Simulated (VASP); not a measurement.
# BaTiO3 (Pm-3m) in VASP: single point with r2SCAN

Aim: the single point of BaTiO3 with r2SCAN.

All numbers are computed with VASP 6.6.1; they aren't measurements. Logs are shortened: lines on timing, memory, paths and dates and some standing lists are left out, and cuts for length are marked.

**1. The cell of the first run**

It takes space group Pm-3m (No. 221, cubic). The conventional cell has a = 4.019 Å, b = 4.019 Å, c = 4.019 Å, α = 90.00°, β = 90.00°, γ = 90.00°. Within 3.7 Å of Ba (site symmetry m-3m) lie 12 O at 2.84 Å and 8 Ti at 3.48 Å. O (site symmetry 4/mmm) has 2 Ti at 2.01 Å within 2.7 Å. Within 2.7 Å of Ti (site symmetry m-3m) lie 6 O at 2.01 Å.

**2. Single point, r2SCAN**

File POSCAR:

```
BaTiO3
1.0
    4.0194532082      0.0000000000      0.0000000000
    0.0000000000      4.0194532082      0.0000000000
    0.0000000000      0.0000000000      4.0194532082
Ba O Ti
1 3 1
Direct
    0.0000000000      0.0000000000      0.0000000000
    0.5000000000      0.5000000000      0.0000000000
    0.0000000000      0.5000000000      0.5000000000
    0.5000000000      0.0000000000      0.5000000000
    0.5000000000      0.5000000000      0.5000000000
```

File INCAR.step1:

```
ALGO = Normal
EDIFF = 1E-5
ENCUT = 660
GGA = PE
GGA_COMPAT = False
ISMEAR = 0
LASPH = True
LCHARG = False
LREAL = False
LWAVE = True
NBANDS = 28
NELM = 120
PREC = Accurate
SIGMA = 0.02
```

File INCAR.step2:

```
ALGO = Normal
EDIFF = 1E-6
ENCUT = 660
GGA_COMPAT = False
ISIF = 2
ISMEAR = 0
ISTART = 1
LASPH = True
LCHARG = False
LMIXTAU = True
LREAL = False
LWAVE = False
METAGGA = R2SCAN
NBANDS = 28
NELM = 120
PREC = Accurate
SIGMA = 0.02
```

File KPOINTS:

```
k-points
0
Gamma
  8 8 8
```

Potentials or basis: VASP PAW PBE potentials, release 64 (Ba_sv, O, Ti_sv).

The run is started by

```bash
> cat potpaw_PBE.64/Ba_sv/POTCAR potpaw_PBE.64/O/POTCAR potpaw_PBE.64/Ti_sv/POTCAR > POTCAR
> cp INCAR.step1 INCAR
> mpirun -np 1 vasp_std > vasp.out
> cp INCAR.step2 INCAR
> mpirun -np 1 vasp_std > vasp.out
```

OUTCAR:

```text
EDIFF = 1E-6
   ENCUT = 660
   ISIF = 2
   ISMEAR = 0
   ISTART = 1
   LASPH = True
   LREAL = False
   METAGGA = R2SCAN
   NELM = 120
   PREC = Accurate

 ion  position               nearest neighbor table
   1  0.000  0.000  0.000-   2 2.84   3 2.84   4 2.84   3 2.84   4 2.84   2 2.84   3 2.84   3 2.84
                             2 2.84   4 2.84   4 2.84   2 2.84   5 3.48   5 3.48   5 3.48   5 3.48
   2  0.500  0.500  0.000-   5 2.01   5 2.01   1 2.84   1 2.84   1 2.84   1 2.84
   3  0.000  0.500  0.500-   5 2.01   5 2.01   1 2.84   1 2.84   1 2.84   1 2.84
   4  0.500  0.000  0.500-   5 2.01   5 2.01   1 2.84   1 2.84   1 2.84   1 2.84
   5  0.500  0.500  0.500-   2 2.01   3 2.01   4 2.01   2 2.01   4 2.01   3 2.01   1 3.48   1 3.48
                             1 3.48   1 3.48   1 3.48   1 3.48   1 3.48   1 3.48

  LATTYP: Found a simple cubic cell.
 ALAT       =     4.0194532082

  Lattice vectors:

 A1 = (   4.0194532082,   0.0000000000,   0.0000000000)
 A2 = (   0.0000000000,   4.0194532082,   0.0000000000)
 A3 = (   0.0000000000,   0.0000000000,   4.0194532082)

Analysis of symmetry for initial positions (statically):
=====================================================================
 Subroutine PRICEL returns:
 Original cell was already a primitive cell.

 Routine SETGRP: Setting up the symmetry group for a
 simple cubic supercell.

 Subroutine GETGRP returns: Found 48 space group operations
 (whereof 48 operations were pure point group operations)
 out of a pool of 48 trial point group operations.

The static configuration has the point symmetry O_h .

Analysis of symmetry for dynamics (positions and initial velocities):
=====================================================================
 Subroutine PRICEL returns:
 Original cell was already a primitive cell.

 Routine SETGRP: Setting up the symmetry group for a
 simple cubic supercell.

 Subroutine GETGRP returns: Found 48 space group operations
 (whereof 48 operations were pure point group operations)
 out of a pool of 48 trial point group operations.

The dynamic configuration has the point symmetry O_h .

 Subroutine INISYM returns: Found 48 space group operations
 (whereof 48 operations are pure point group operations),
 and found     1 'primitive' translations

----------------------------------------------------------------------------------------

                                     Primitive cell

  volume of cell :      64.9383

  direct lattice vectors                    reciprocal lattice vectors
     4.019453208  0.000000000  0.000000000     0.248790059  0.000000000  0.000000000
     0.000000000  4.019453208  0.000000000     0.000000000  0.248790059  0.000000000
     0.000000000  0.000000000  4.019453208     0.000000000  0.000000000  0.248790059

  length of vectors
     4.019453208  4.019453208  4.019453208     0.248790059  0.248790059  0.248790059

  position of ions in fractional coordinates (direct lattice)
     0.000000000  0.000000000  0.000000000
     0.500000000  0.500000000  0.000000000
     0.000000000  0.500000000  0.500000000
     0.500000000  0.000000000  0.500000000
     0.500000000  0.500000000  0.500000000

  ion indices of the primitive-cell ions
   primitive index   ion index
                 1           1
                 2           2
                 3           3
                 4           4
                 5           5

----------------------------------------------------------------------------------------

 KPOINTS: k-points

Automatic generation of k-mesh.
 Grid dimensions read from file:
 generate k-points for:    8    8    8

 Generating k-lattice:

  Cartesian coordinates                     Fractional coordinates (reciprocal lattice)
     0.031098757  0.000000000  0.000000000     0.125000000  0.000000000  0.000000000
     0.000000000  0.031098757  0.000000000     0.000000000  0.125000000  0.000000000
     0.000000000  0.000000000  0.031098757     0.000000000  0.000000000  0.125000000

  Length of vectors
     0.031098757  0.031098757  0.031098757

  Shift w.r.t. Gamma in fractional coordinates (k-lattice)
     0.000000000  0.000000000  0.000000000

 Subroutine IBZKPT returns following result:
 ===========================================

 Found     35 irreducible k-points:

 Following reciprocal coordinates:
            Coordinates               Weight
  0.000000  0.000000  0.000000      1.000000
  0.125000  0.000000  0.000000      6.000000
  0.250000  0.000000  0.000000      6.000000
  0.375000  0.000000  0.000000      6.000000
  0.500000  0.000000  0.000000      3.000000
  0.125000  0.125000  0.000000     12.000000
[... 16 lines left out ...]
  0.375000  0.375000  0.125000     24.000000
  0.500000  0.375000  0.125000     24.000000
 [... further k-points ...]
   k-points           NKPTS =     35   k-points in BZ     NKDIM =     35   number of bands    NBANDS=     28
   number of dos      NEDOS =    301   number of ions     NIONS =      5
   total plane-waves  NPLWV =  46656
   dimension x,y,z NGX =    36 NGY =   36 NGZ =   36
   dimension x,y,z NGXF=    72 NGYF=   72 NGZF=   72
   ions per type =               1   3   1
   NGX,Y,Z   is equivalent  to a cutoff of  14.89, 14.89, 14.89 a.u.
   NGXF,Y,Z  is equivalent  to a cutoff of  29.78, 29.78, 29.78 a.u.
 SYSTEM =  unknown system
   PREC   = accura    normal or accurate (medium, high low for compatibility)
   ISTART =      1    job   : 0-new  1-cont  2-samecut
   ICHARG =      0    charge: 1-file 2-atom 10-const
   ISPIN  =      1    spin polarized calculation?
   LNONCOLLINEAR =      F non collinear calculations
   LSORBIT =      F    spin-orbit coupling
   LASPH  =      T    aspherical Exc in radial PAW
   ENCUT  =  660.0 eV  48.51 Ry    6.96 a.u.   8.42  8.42  8.42*2*pi/ulx,y,z
   NELM   =    120;   NELMIN=  2; NELMDL=  0     # of ELM steps
   EDIFF  = 0.1E-05   stopping-criterion for ELM
   LREAL  =      F    real-space projection
   EDIFFG = 0.1E-04   stopping-criterion for IOM
   NSW    =      0    number of steps for IOM
   IBRION =     -1    ionic relax: 0-MD 1-quasi-New 2-CG
   NFREE  =      0    steps in history (QN), initial steepest desc. (CG)
   ISIF   =      2    stress and relaxation
   ISYM   =      2    0-nonsym 1-usesym 2-fastsym
   POTIM  = 0.5000    time-step for ionic-motion
   TEBEG  =    0.0;   TEEND  =   0.0 temperature during run
   PSTRESS=    0.0 pullay stress
   NELECT =      40.0000    total number of electrons
   NUPDOWN=      -1.0000    fix difference up-down
   EMIN   =  10.00;   EMAX   =-10.00  energy-range for DOS
   EFERMI =   0.00;   METHOD = LEGACY
   ISMEAR =     0;   SIGMA  =   0.02  broadening in eV -4-tet -1-fermi 0-gaus
   EFERMI_NEDOS =   21; number of points for ismear=-14 and -15
   IALGO  =     38    algorithm
   IMIX   =      4    mixing-type and parameters
     AMIX     =   0.40;   BMIX     =  1.00
     AMIX_MAG =   1.60;   BMIX_MAG =  1.00
  volume/ion in A,a.u.               =      12.99        87.65
  Fermi-wavevector in a.u.,A,eV,Ry     =   1.392925  2.632247 26.398583  1.940241
  Thomas-Fermi vector in A             =   2.516621
   LORBIT       =      0    0 simple, 1 ext, 2 COOP (PROOUT), +10 PAW based schemes
   METAGGA = R2SCAN    functional components
   LHFCALC =     F    Hartree Fock is set to
   AEXX    =    0.0000 exact exchange contribution
   IVDW    =     0    specifies the selected vdW correction
   LEPSILON=     F    determine dielectric tensor
   LRPA    =     F    only Hartree local field effects (RPA)
 non-spin polarized calculation
 Gauss-broadening in eV      SIGMA  =   0.02
  energy-cutoff  :      660.00
  volume of cell :       64.94
 maximum number of plane-waves:      2522
 NGX is ok and might be reduce to    36
   NGX = 17   NGY = 17   NGZ = 17

 number of electron      39.9999997 magnetization

 Free energy of the ion-electron system (eV)
  ---------------------------------------------------
  ext. energy  EPLUGINS =         0.00000000
  ---------------------------------------------------
  free energy    TOTEN  =       -74.24830586 eV

  energy without entropy =      -74.24830586  energy(sigma->0) =      -74.24830586

 E-fermi :   3.5215     XC(G=0): -11.8458

 val. band max:        3.4315308155   @ k =   0.5000   0.5000   0.5000
 cond. band min:       5.5369622447   @ k =   0.0000   0.0000   0.0000
 fundamental gap:      2.1054314292
 Fermi energy:         3.5214587692

 k-point     1 :       0.0000    0.0000    0.0000
  band No.  band energies     occupation
      1     -55.5092      2.00000
      2     -30.6596      2.00000
      3     -30.6596      2.00000
      4     -30.6596      2.00000
      5     -22.0672      2.00000
      6     -14.4006      2.00000
[... 20 lines left out ...]
     27       9.0192      0.00000
     28      11.5972      0.00000

 k-point     2 :       0.1250    0.0000    0.0000
  band No.  band energies     occupation
      1     -55.5090      2.00000
      2     -30.6676      2.00000
      3     -30.6594      2.00000
      4     -30.6594      2.00000
      5     -22.0499      2.00000
      6     -14.4057      2.00000
[... 20 lines left out ...]
     27       9.3303      0.00000
     28      11.9700      0.00000

 k-point     3 :       0.2500    0.0000    0.0000
  band No.  band energies     occupation
      1     -55.5086      2.00000
      2     -30.6868      2.00000
      3     -30.6587      2.00000
      4     -30.6587      2.00000
      5     -22.0077      2.00000
      6     -14.4629      2.00000
[... 20 lines left out ...]
     27      10.1535      0.00000
     28      12.4148      0.00000

 k-point     4 :       0.3750    0.0000    0.0000
  band No.  band energies     occupation
      1     -55.5083      2.00000
      2     -30.7059      2.00000
      3     -30.6580      2.00000
      4     -30.6580      2.00000
      5     -21.9646      2.00000
      6     -14.5596      2.00000
[... 20 lines left out ...]
     27      11.1360      0.00000
     28      12.3091      0.00000

 k-point     5 :       0.5000    0.0000    0.0000
  band No.  band energies     occupation
      1     -55.5081      2.00000
      2     -30.7138      2.00000
      3     -30.6578      2.00000
      4     -30.6578      2.00000
      5     -21.9465      2.00000
      6     -14.6056      2.00000
[... 20 lines left out ...]
     27      11.6174      0.00000
     28      12.2646      0.00000

 k-point     6 :       0.1250    0.1250    0.0000
  band No.  band energies     occupation
      1     -55.5089      2.00000
      2     -30.6675      2.00000
      3     -30.6671      2.00000
      4     -30.6591      2.00000
      5     -22.0336      2.00000
      6     -14.3977      2.00000
[... 463 lines left out ...]
      5     -21.9123      2.00000
      6     -14.2829      2.00000
[... 20 lines left out ...]
     27      12.1069      0.00000
     28      12.6216      0.00000

 k-point    22 :       0.5000    0.2500    0.1250
  band No.  band energies     occupation
      1     -55.5075      2.00000
      2     -30.7119      2.00000
      3     -30.6841      2.00000
      4     -30.6647      2.00000
      5     -21.8981      2.00000
      6     -14.2888      2.00000
[... 20 lines left out ...]
     27      12.3933      0.00000
     28      12.5721      0.00000

 k-point    23 :       0.3750    0.3750    0.1250
  band No.  band energies     occupation
      1     -55.5073      2.00000
      2     -30.7033      2.00000
      3     -30.7030      2.00000
      4     -30.6643      2.00000
      5     -21.8834      2.00000
      6     -14.1418      2.00000
[... 20 lines left out ...]
     27      12.2949      0.00000
     28      12.9141      0.00000

 k-point    24 :       0.5000    0.3750    0.1250
  band No.  band energies     occupation
      1     -55.5071      2.00000
      2     -30.7108      2.00000
      3     -30.7027      2.00000
      4     -30.6640      2.00000
      5     -21.8713      2.00000
      6     -14.0925      2.00000
[... 20 lines left out ...]
     27      12.1758      0.00000
     28      13.0594      0.00000

 [... further k-points ...]
[... 5 lines left out ...]
  --------------------------------------------------------------------------------------
  -------------------------------------------------------------------------------------
  Total       -0.6605737     -0.6605737     -0.6605737     -0.0000000      0.0000000     -0.0000000
  in kB      -16.2978725    -16.2978725    -16.2978725     -0.0000000      0.0000000     -0.0000000
  external PRESSURE =     -16.2978725 kB  Pullay stress =       0.0000000 kB

 VOLUME and BASIS-vectors are now :
 -----------------------------------------------------------------------------
  energy-cutoff  :      660.00
  volume of cell :       64.94
      direct lattice vectors                 reciprocal lattice vectors
     4.019453208  0.000000000  0.000000000     0.248790059  0.000000000  0.000000000
     0.000000000  4.019453208  0.000000000     0.000000000  0.248790059  0.000000000
     0.000000000  0.000000000  4.019453208     0.000000000  0.000000000  0.248790059

 POSITION                                       TOTAL-FORCE (eV/Angst)
 -----------------------------------------------------------------------------------
      0.00000      0.00000      0.00000         0.000000      0.000000      0.000000
      2.00973      2.00973      0.00000         0.000000      0.000000      0.000000
      0.00000      2.00973      2.00973         0.000000      0.000000      0.000000
      2.00973      0.00000      2.00973         0.000000      0.000000      0.000000
      2.00973      2.00973      2.00973         0.000000      0.000000      0.000000
 -----------------------------------------------------------------------------------
    total drift:                                0.000000      0.000000      0.000000

  FREE ENERGIE OF THE ION-ELECTRON SYSTEM (eV)
  ---------------------------------------------------
  free  energy   TOTEN  =       -74.2483058613 eV

  energy  without entropy=      -74.2483058613  energy(sigma->0) =      -74.24830586
```

Run time: 4.5 min. Hardware: 1 thread of Intel Xeon Platinum 8259CL at 2.50GHz (Skylake/Cascade Lake), shared host; peak memory 0.27 GiB.

What came out:

```yaml
Free_energy: -74.2483 eV
Pressure: -1.6 GPa
Band_gap_on_the_k_mesh: 2.11 eV (least direct gap 2.27 eV)
```

Caveat: the PAW data sets were made with another functional, which shifts forces and pressure a little; spin-orbit coupling is left out, which moves the levels of the heavy elements.
